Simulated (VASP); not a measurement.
# Sn (P-1) in VASP: single point with PBE

Aim: the single point of Sn with PBE.

Program: VASP 6.6.1. These are calculated values, not measurements. Logs are shortened: lines on timing, memory, paths and dates and some standing lists are left out, and cuts for length are marked.

### Step 1. The cell of the first run

The typed cell holds 2 atoms: a = 4.455 Å, b = 4.455 Å, c = 4.455 Å, α = 97.40°, β = 97.40°, γ = 137.92°.

### Step 2. Single point, PBE (one atom moved)

The input, INCAR:

```
SYSTEM = Sn
PREC = Accurate
ENCUT = 500
EDIFF = 1E-6
ISMEAR = 0
SIGMA = 0.1
LREAL = .FALSE.
LASPH = .TRUE.
NELM = 120
ALGO = Normal
ISIF = 2
LWAVE = .FALSE.
LCHARG = .FALSE.
GGA = PE
NBANDS = 21
GGA_COMPAT = .FALSE.
```

The input, KPOINTS:

```
regular mesh
0
G
  14 14 14
  0 0 0
```

The input, POSCAR:

```
Sn
1.0
   -2.9401404553      2.9401404553      1.5993019889
    2.9401404553     -2.9401404553      1.5993019889
    2.9401404553      2.9401404553     -1.5993019889
Sn
2
Direct
    0.7500000000      0.2500000000      0.5000000000
   -0.0016000125     -0.0281973813      0.0165978465
```

Potentials or basis: VASP PAW PBE potentials, release 64 (Sn_d).

Launch:

```console
> cat potpaw_PBE.64/Sn_d/POTCAR > POTCAR
> mpirun -np 1 vasp_std > vasp.out
```

OUTCAR:

```text
SYSTEM = Sn
   PREC = Accurate
   ENCUT = 500
   EDIFF = 1E-6
   ISMEAR = 0
   LREAL = .FALSE.
   LASPH = .TRUE.
   NELM = 120
   ISIF = 2
   GGA = PE

 ion  position               nearest neighbor table
   1  0.750  0.250  0.500-   2 2.95   2 3.00   2 3.06   2 3.19   2 3.65
   2  0.998  0.972  0.017-   1 2.95   1 3.00   1 3.06   1 3.19   1 3.65

  LATTYP: Found a body centered tetragonal cell.
 ALAT       =     5.8802809106
 C/A-ratio  =     0.5439542815

  Lattice vectors:

 A1 = (  -2.9401404553,   2.9401404553,   1.5993019889)
 A2 = (   2.9401404553,  -2.9401404553,   1.5993019889)
 A3 = (   2.9401404553,   2.9401404553,  -1.5993019889)

Analysis of symmetry for initial positions (statically):
=====================================================================
 Subroutine PRICEL returns:
 Original cell was already a primitive cell.

 Routine SETGRP: Setting up the symmetry group for a
 body centered tetragonal supercell.

 Subroutine GETGRP returns: Found  2 space group operations
 (whereof  1 operations were pure point group operations)
 out of a pool of 16 trial point group operations.

The static configuration has the point symmetry C_1 .
 The point group associated with its full space group is S_2 .

Analysis of symmetry for dynamics (positions and initial velocities):
=====================================================================
 Subroutine PRICEL returns:
 Original cell was already a primitive cell.

 Routine SETGRP: Setting up the symmetry group for a
 body centered tetragonal supercell.

 Subroutine GETGRP returns: Found  2 space group operations
 (whereof  1 operations were pure point group operations)
 out of a pool of 16 trial point group operations.

The dynamic configuration has the point symmetry C_1 .
 The point group associated with its full space group is S_2 .

 Subroutine INISYM returns: Found  2 space group operations
 (whereof  1 operations are pure point group operations),
 and found     1 'primitive' translations

----------------------------------------------------------------------------------------

                                     Primitive cell

  volume of cell :      55.3002

  direct lattice vectors                    reciprocal lattice vectors
    -2.940140455  2.940140455  1.599301989     0.000000000  0.170059903  0.312636390
     2.940140455 -2.940140455  1.599301989     0.170059903  0.000000000  0.312636390
     2.940140455  2.940140455 -1.599301989     0.170059903  0.170059903  0.000000000

  length of vectors
     4.454954393  4.454954393  4.454954393     0.355895888  0.355895888  0.240501021

  position of ions in fractional coordinates (direct lattice)
     0.750000000  0.250000000  0.500000000
     0.998399988  0.971802619  0.016597846

  ion indices of the primitive-cell ions
   primitive index   ion index
                 1           1
                 2           2

----------------------------------------------------------------------------------------

 KPOINTS: regular mesh

Automatic generation of k-mesh.
 Grid dimensions read from file:
 generate k-points for:   14   14   14

 Generating k-lattice:

  Cartesian coordinates                     Fractional coordinates (reciprocal lattice)
     0.000000000  0.012147136  0.022331171     0.071428571 -0.000000000  0.000000000
     0.012147136  0.000000000  0.022331171    -0.000000000  0.071428571  0.000000000
     0.012147136  0.012147136  0.000000000     0.000000000  0.000000000  0.071428571

  Length of vectors
     0.025421135  0.025421135  0.017178644

  Shift w.r.t. Gamma in fractional coordinates (k-lattice)
     0.000000000  0.000000000  0.000000000

 Subroutine IBZKPT returns following result:
 ===========================================

 Found   1376 irreducible k-points:

 Following reciprocal coordinates:
            Coordinates               Weight
  0.000000  0.000000  0.000000      1.000000
  0.071429 -0.000000  0.000000      2.000000
  0.071429 -0.000000 -0.071429      2.000000
 -0.000000  0.071429 -0.071429      2.000000
 -0.000000  0.071429  0.000000      2.000000
  0.142857 -0.000000  0.000000      2.000000
[... 16 lines left out ...]
  0.428571 -0.000000 -0.428571      2.000000
 -0.000000  0.428571 -0.428571      2.000000
 [... further k-points ...]
   k-points           NKPTS =   1376   k-points in BZ     NKDIM =   1376   number of bands    NBANDS=     21
   number of dos      NEDOS =    301   number of ions     NIONS =      2
   total plane-waves  NPLWV =  32768
   dimension x,y,z NGX =    32 NGY =   32 NGZ =   32
   dimension x,y,z NGXF=    64 NGYF=   64 NGZF=   64
   ions per type =               2
   NGX,Y,Z   is equivalent  to a cutoff of  11.94, 11.94, 11.94 a.u.
   NGXF,Y,Z  is equivalent  to a cutoff of  23.88, 23.88, 23.88 a.u.
 SYSTEM =  Sn
   PREC   = accura    normal or accurate (medium, high low for compatibility)
   ISTART =      0    job   : 0-new  1-cont  2-samecut
   ICHARG =      2    charge: 1-file 2-atom 10-const
   ISPIN  =      1    spin polarized calculation?
   LNONCOLLINEAR =      F non collinear calculations
   LSORBIT =      F    spin-orbit coupling
   LASPH  =      T    aspherical Exc in radial PAW
   ENCUT  =  500.0 eV  36.75 Ry    6.06 a.u.   8.12  8.12  8.12*2*pi/ulx,y,z
   NELM   =    120;   NELMIN=  2; NELMDL= -5     # of ELM steps
   EDIFF  = 0.1E-05   stopping-criterion for ELM
   LREAL  =      F    real-space projection
   EDIFFG = 0.1E-04   stopping-criterion for IOM
   NSW    =      0    number of steps for IOM
   IBRION =     -1    ionic relax: 0-MD 1-quasi-New 2-CG
   NFREE  =      0    steps in history (QN), initial steepest desc. (CG)
   ISIF   =      2    stress and relaxation
   ISYM   =      2    0-nonsym 1-usesym 2-fastsym
   POTIM  = 0.5000    time-step for ionic-motion
   TEBEG  =    0.0;   TEEND  =   0.0 temperature during run
   PSTRESS=    0.0 pullay stress
   NELECT =      28.0000    total number of electrons
   NUPDOWN=      -1.0000    fix difference up-down
   EMIN   =  10.00;   EMAX   =-10.00  energy-range for DOS
   EFERMI =   0.00;   METHOD = LEGACY
   ISMEAR =     0;   SIGMA  =   0.10  broadening in eV -4-tet -1-fermi 0-gaus
   EFERMI_NEDOS =   21; number of points for ismear=-14 and -15
   IALGO  =     38    algorithm
   IMIX   =      4    mixing-type and parameters
     AMIX     =   0.40;   BMIX     =  1.00
     AMIX_MAG =   1.60;   BMIX_MAG =  1.00
  volume/ion in A,a.u.               =      27.65       186.59
  Fermi-wavevector in a.u.,A,eV,Ry     =   1.304824  2.465760 23.164816  1.702566
  Thomas-Fermi vector in A             =   2.435734
   LORBIT       =      0    0 simple, 1 ext, 2 COOP (PROOUT), +10 PAW based schemes
   GGA     = PE    functional components
   LHFCALC =     F    Hartree Fock is set to
   AEXX    =    0.0000 exact exchange contribution
   IVDW    =     0    specifies the selected vdW correction
   LEPSILON=     F    determine dielectric tensor
   LRPA    =     F    only Hartree local field effects (RPA)
 non-spin polarized calculation
 Gauss-broadening in eV      SIGMA  =   0.10
  energy-cutoff  :      500.00
  volume of cell :       55.30
 maximum number of plane-waves:      1418
   NGX = 17   NGY = 17   NGZ = 17

 number of electron      27.9999985 magnetization

 Free energy of the ion-electron system (eV)
  ---------------------------------------------------
  ext. energy  EPLUGINS =         0.00000000
  ---------------------------------------------------
  free energy    TOTEN  =        -7.57504716 eV

  energy without entropy =       -7.56936230  energy(sigma->0) =       -7.57220473

 E-fermi :   7.7294     XC(G=0): -10.2139

 val. band max:        7.7275619711   @ k =  -0.0000   0.0714  -0.2857
 cond. band min:       7.7295369596   @ k =   0.2143   0.3571   0.4286
 fundamental gap:      0.0019749885
 Fermi energy:         7.7294379664

 k-point     1 :       0.0000    0.0000    0.0000
  band No.  band energies     occupation
      1     -13.8976      2.00000
      2     -13.8154      2.00000
      3     -13.7722      2.00000
      4     -13.7628      2.00000
      5     -13.6269      2.00000
      6     -13.6180      2.00000
[... 13 lines left out ...]
     20      17.4860      0.00000
     21      18.1334      0.00000

 k-point     2 :       0.0714   -0.0000    0.0000
  band No.  band energies     occupation
      1     -13.8945      2.00000
      2     -13.8057      2.00000
      3     -13.7686      2.00000
      4     -13.7518      2.00000
      5     -13.6323      2.00000
      6     -13.6256      2.00000
[... 13 lines left out ...]
     20      17.2549      0.00000
     21      17.3951      0.00000

 k-point     3 :       0.0714   -0.0000   -0.0714
  band No.  band energies     occupation
      1     -13.8945      2.00000
      2     -13.8061      2.00000
      3     -13.7687      2.00000
      4     -13.7514      2.00000
      5     -13.6316      2.00000
      6     -13.6236      2.00000
[... 13 lines left out ...]
     20      17.2717      0.00000
     21      17.4829      0.00000

 k-point     4 :      -0.0000    0.0714   -0.0714
  band No.  band energies     occupation
      1     -13.8951      2.00000
      2     -13.8066      2.00000
      3     -13.7692      2.00000
      4     -13.7516      2.00000
      5     -13.6288      2.00000
      6     -13.6256      2.00000
[... 13 lines left out ...]
     20      17.3306      0.00000
     21      17.3947      0.00000

 k-point     5 :      -0.0000    0.0714    0.0000
  band No.  band energies     occupation
      1     -13.8943      2.00000
      2     -13.8059      2.00000
      3     -13.7685      2.00000
      4     -13.7515      2.00000
      5     -13.6316      2.00000
      6     -13.6243      2.00000
[... 13 lines left out ...]
     20      17.2575      0.00000
     21      17.4825      0.00000

 k-point     6 :       0.1429   -0.0000    0.0000
  band No.  band energies     occupation
      1     -13.8848      2.00000
      2     -13.7794      2.00000
      3     -13.7584      2.00000
      4     -13.7264      2.00000
      5     -13.6441      2.00000
      6     -13.6371      2.00000
[... 13 lines left out ...]
     20      16.1778      0.00000
     21      16.2740      0.00000

 k-point     7 :       0.1429   -0.0000   -0.1429
  band No.  band energies     occupation
      1     -13.8850      2.00000
      2     -13.7809      2.00000
      3     -13.7589      2.00000
      4     -13.7220      2.00000
      5     -13.6450      2.00000
      6     -13.6327      2.00000
[... 13 lines left out ...]
     20      16.1052      0.00000
     21      16.4475      0.00000
[... 291 lines left out ...]
      1     -13.8580      2.00000
      2     -13.7305      2.00000
      3     -13.7290      2.00000
      4     -13.7135      2.00000
      5     -13.6977      2.00000
      6     -13.6437      2.00000
[... 13 lines left out ...]
     20      14.7834      0.00000
     21      17.2879      0.00000

 k-point    21 :      -0.0000    0.3571    0.0000
  band No.  band energies     occupation
      1     -13.8347      2.00000
      2     -13.7315      2.00000
      3     -13.7230      2.00000
      4     -13.7052      2.00000
      5     -13.6796      2.00000
      6     -13.6467      2.00000
[... 13 lines left out ...]
     20      14.6428      0.00000
     21      17.5097      0.00000

 k-point    22 :       0.4286   -0.0000    0.0000
  band No.  band energies     occupation
      1     -13.8265      2.00000
      2     -13.7642      2.00000
      3     -13.7448      2.00000
      4     -13.7007      2.00000
      5     -13.6605      2.00000
      6     -13.6483      2.00000
[... 13 lines left out ...]
     20      16.0404      0.00000
     21      18.0943      0.00000

 k-point    23 :       0.4286   -0.0000   -0.4286
  band No.  band energies     occupation
      1     -13.8268      2.00000
      2     -13.7394      2.00000
      3     -13.7301      2.00000
      4     -13.7105      2.00000
      5     -13.6794      2.00000
      6     -13.6522      2.00000
[... 13 lines left out ...]
     20      16.1472      0.00000
     21      18.2138      0.00000

 k-point    24 :      -0.0000    0.4286   -0.4286
  band No.  band energies     occupation
      1     -13.8524      2.00000
      2     -13.7421      2.00000
      3     -13.7336      2.00000
      4     -13.7142      2.00000
      5     -13.6963      2.00000
      6     -13.6523      2.00000
[... 13 lines left out ...]
     20      16.2173      0.00000
     21      18.0938      0.00000

 [... further k-points ...]

------------------------ aborting loop because EDIFF is reached ----------------------------------------

  FORCE on cell =-STRESS in cart. coord.  units (eV):
  Direction    XX          YY          ZZ          XY          YZ          ZX
  --------------------------------------------------------------------------------------
  -------------------------------------------------------------------------------------
  Total        0.5916110      0.5984929      0.5316402      0.0128349      0.2690984      0.0568496
  in kB       17.1403714     17.3397548     15.4028737      0.3718580      7.7964182      1.6470682
  external PRESSURE =      16.6276667 kB  Pullay stress =       0.0000000 kB

 VOLUME and BASIS-vectors are now :
 -----------------------------------------------------------------------------
  energy-cutoff  :      500.00
  volume of cell :       55.30
      direct lattice vectors                 reciprocal lattice vectors
    -2.940140455  2.940140455  1.599301989     0.000000000  0.170059903  0.312636390
     2.940140455 -2.940140455  1.599301989     0.170059903  0.000000000  0.312636390
     2.940140455  2.940140455 -1.599301989     0.170059903  0.170059903  0.000000000

 POSITION                                       TOTAL-FORCE (eV/Angst)
 -----------------------------------------------------------------------------------
      0.00000      2.94014      0.79965        -0.115908      0.409980      0.018011
     -0.02940      0.12700      3.12440         0.115908     -0.409980     -0.018011
 -----------------------------------------------------------------------------------
    total drift:                               -0.000019      0.000011      0.000001

  FREE ENERGIE OF THE ION-ELECTRON SYSTEM (eV)
  ---------------------------------------------------
  free  energy   TOTEN  =        -7.5750471603 eV

  energy  without entropy=       -7.5693622968  energy(sigma->0) =       -7.57220473
```

Wall time 20 min (1 thread of Oxide Virtual Turin-like, shared host); peak memory 1.1 GiB.

What came out:

| Property | Result |
| --- | --- |
| Free energy | -7.5750 eV |
| Pressure | 1.7 GPa |
| Largest force | 0.426 eV/Å |
| Band gap on the k mesh | zero (bands 14 and 15 overlap by 3.91 eV) |

Forces on the atoms (eV/Å):
```
Sn  -0.116  0.410  0.018
Sn   0.116 -0.410 -0.018
```

Stress tensor (GPa, compression positive):
```
1.71 0.04 0.16
0.04 1.73 0.78
0.16 0.78 1.54
```

Levels at points of the mesh, in eV from the Fermi level:
```
           k point  band 12  band 13  band 14  band 15  band 16  band 17
(0.00, 0.00, 0.00)    -3.68    -1.93    -1.89     2.94     6.12     6.25
(0.50, 0.00, 0.00)    -5.49    -2.22    -1.68    -1.25     2.51     2.67
(0.50, 0.00, 0.50)    -5.36    -2.27    -1.67    -0.91     2.00     3.02
(0.00, 0.50, 0.50)    -4.98    -2.54    -1.64    -1.11     2.29     3.00
(0.00, 0.50, 0.00)    -5.49    -2.20    -1.68    -0.95     2.05     2.93
(0.50, 0.50, 0.00)    -8.48     0.25     0.91     1.48     1.69     5.95
(0.00, 0.00, 0.50)    -8.60     0.36     0.75     1.57     1.69     5.93
(0.50, 0.50, 0.50)    -7.50    -4.70    -4.61     4.79     5.23     9.23
```

Caveat: the cell differs from its parent crystal (one atom moved); spin-orbit coupling is left out, which moves the levels of the heavy elements.
